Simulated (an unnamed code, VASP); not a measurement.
**One calculation of BaTiO3, two programs**

```
Ba Ti O
1.0
     3.96976    0.00000    0.00000
     0.00000    3.96976    0.00000
     0.00000    0.00000    4.13580
Ba Ti O
1 1 3
Direct
  0.00000 0.00000 0.99237
  0.50000 0.50000 0.47536
  0.50000 0.50000 0.03561
  0.50000 0.00000 0.51983
  0.00000 0.50000 0.51983
```

Alike in both runs: functional PBE; dispersion D4; k mesh 4 × 4 × 4; no spin polarisation.

The unnamed code relaxed the structure, and its values are those at the end. VASP's run is a single point on that final structure, the one shown.

|  | VASP | unnamed code |
| --- | --- | --- |
| version | VASP 6.6.1 | unnamed code |
| potentials or method | VASP PAW PBE potentials, release 64 (Ba_sv, Ti_sv, O_h), cutoff 1340 eV | plane waves, PAW |
| occupations | gaussian, width 0.01 eV | fixed |
| valence electrons in the cell | 40 | 40 |

|  | VASP | unnamed code | unnamed code less VASP |
| --- | --- | --- | --- |
| pressure (GPa) | 1.5 | 0.0 | -1.50 |
| rms of the force components (eV/Å) | 0.021 | 0.001 | -0.0199 |

Neither program's run includes spin-orbit coupling.
